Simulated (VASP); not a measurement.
I:

```xyz
2
Lattice="3.5900 0.0000 0.0000 -1.7950 3.1090 0.0000 0.0000 0.0000 5.8625" Properties=species:S:1:pos:R:3 pbc="T T T"
I     0.0000    2.0727    1.4656
I     1.7950    1.0363    4.3969
```

```yaml
Program: VASP 6.6.1
Task: relaxation of cell and atoms
Functional: PBEsol
Potentials_or_basis: VASP PAW PBE potentials, release 64 (I)
Cutoff: 500 eV
k_mesh: 7 × 7 × 4
Occupations: fermi-dirac, width 0.02 eV
Spin: no spin polarisation
```

At the start: pressure -0.6 GPa; volume 32.72 Å³/atom.

Q: Where does the relaxation end?

A: Over 28 steps the energy falls by 144.4 meV/atom and the volume is 36.65 Å³/atom (+12.0 %); space group P6_3/mmc (No. 194, to 0.1 Å) before and after.

Step by step:
| step | energy change (eV) | largest force (eV/Å) | pressure (GPa) | volume (Å³) |
| --- | --- | --- | --- | --- |
| 1 | 0.0000 | 0.0000 | -0.58 | 65.43 |
| 2 | -0.0046 | 0.0000 | -0.07 | 64.32 |
| 3 | -0.0053 | 0.0000 | 0.22 | 63.77 |
| 4 | -0.0074 | 0.0000 | 0.21 | 63.84 |
| 5 | -0.0207 | 0.0000 | 0.13 | 64.03 |
| 6 | -0.0660 | 0.0000 | 0.43 | 64.27 |
| 7 | -0.2142 | 0.0000 | 2.12 | 64.21 |
| 8 | 0.4634 | 0.0000 | 14.74 | 62.19 |
| 9 | -0.2210 | 0.0000 | 2.89 | 64.10 |
| 10 | -0.2200 | 0.0000 | 3.04 | 64.08 |
| 11 | -0.2203 | 0.0000 | 3.06 | 64.11 |
| 12 | -0.2208 | 0.0000 | 3.12 | 64.18 |
| 13 | -0.2208 | 0.0000 | 3.25 | 64.33 |
| 14 | -0.2209 | 0.0000 | 3.19 | 64.27 |
| 15 | -0.2217 | 0.0000 | 3.17 | 64.31 |
| 16 | -0.2241 | 0.0000 | 3.10 | 64.44 |
| 17 | -0.2287 | 0.0000 | 2.94 | 64.70 |
| 18 | -0.2372 | 0.0000 | 2.65 | 65.23 |
| 19 | -0.2520 | 0.0000 | 2.10 | 66.29 |
| 20 | -0.2726 | 0.0000 | 1.10 | 68.44 |
| 21 | -0.2826 | 0.0000 | -0.53 | 72.87 |
| 22 | -0.2837 | 0.0000 | -0.21 | 71.86 |
| 23 | -0.2837 | 0.0000 | -0.15 | 71.70 |
| 24 | -0.2846 | 0.0000 | -0.13 | 71.82 |
| 25 | -0.2867 | 0.0000 | -0.04 | 72.18 |
| 26 | -0.2885 | 0.0000 | 0.14 | 72.89 |
| 27 | -0.2885 | 0.0000 | 0.16 | 72.95 |
| 28 | -0.2887 | 0.0000 | 0.06 | 73.30 |

Final structure:
```
I
1.0
     3.31179    0.00000    0.00000
    -1.65589    2.86809    0.00000
     0.00000    0.00000    7.71752
I
2
Direct
  0.33333 0.66667 0.25000
  0.66667 0.33333 0.75000
```

Caveat: a cell axis changed by over 15 % at a fixed basis, so the end point is rough; the PAW data sets were made with another functional, which shifts forces and pressure a little; this functional lacks dispersion, which binds layers or chains, so the pressure and a relaxed spacing across them are unreliable.

Time and hardware: the PBEsol cell relaxation behind this (2 atoms in its input) needed 8 min of wall time on one MPI rank of Intel Xeon 8481C. Launch command: `mpirun -np 1 vasp_std > vasp.out`. The host was shared, so the time is rough.
